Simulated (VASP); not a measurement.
Here is a VASP 6.6.1 calculation.

INCAR

```
SYSTEM = Au
  PREC = Accurate
  ENCUT = 520
  EDIFF = 1E-6
  ISMEAR = 0
  SIGMA = 0.15
  LREAL = .False.
  LASPH = .True.
  NELM = 80
  ALGO = Fast
  ISIF = 2
  LWAVE = .False.
  LCHARG = .False.
  GGA = PS
  NBANDS = 54
```

The input KPOINTS:

```
Automatic mesh
0
Gamma
  10 10 10
  0 0 0
```

POSCAR

```
Au
1.0
   -3.3145380000      3.3145380000     -3.3145380000
    3.3145380000     -3.3145380000     -3.3145380000
   -3.3145380000     -3.3145380000      3.3145380000
Au
8
Direct
    0.5000000000      0.5000000000      0.4451310153
    0.5000000000      0.5000000000      0.0000000000
    0.0000000000      0.5000000000      0.5000000000
    0.0000000000      0.5000000000      0.0000000000
    0.5000000000      0.0000000000      0.5000000000
    0.5000000000      0.0000000000      0.0000000000
    0.0000000000      0.0000000000      0.5000000000
    0.0000000000      0.0000000000      0.0000000000
```

Potentials or basis: VASP PAW PBE potentials, release 64 (Au).

Command:

```bash
$ cat potpaw_PBE.64/Au/POTCAR > POTCAR
$ mpirun -np 1 vasp_std > vasp.out
```

Problem. What does it give for the largest force?

Solution. 2.154 eV/Å.

Problem. Predict the band gap on the k mesh.

Solution. Zero (bands 44 and 45 overlap by 2.05 eV).

Problem. What does it give for the pressure?

Solution. -7.8 GPa.

Forces in eV/Å, atoms in the order of the input:
```
Au  -1.243 -1.243  1.243
Au   1.086  1.086 -1.086
Au  -0.302  0.196 -0.196
Au   0.117 -0.025  0.025
Au   0.196 -0.302 -0.196
Au  -0.025  0.117  0.025
Au  -0.025 -0.025 -0.117
Au   0.196  0.196  0.302
```

Caveat: the cell differs from its parent crystal (atom 1 (Au) moved +0.315 Å towards its neighbour atom 2 (Au) at 2.870 Å); the cell stands under tension; the PAW data sets were made with another functional, which shifts forces and pressure a little; spin-orbit coupling is left out, which moves the levels of the heavy elements.

Run time: the PBEsol single point behind this (8 atoms in its input) needed 9.9 min on one MPI rank of Intel Xeon 6975P-C (Granite Rapids). The host was shared with other jobs.
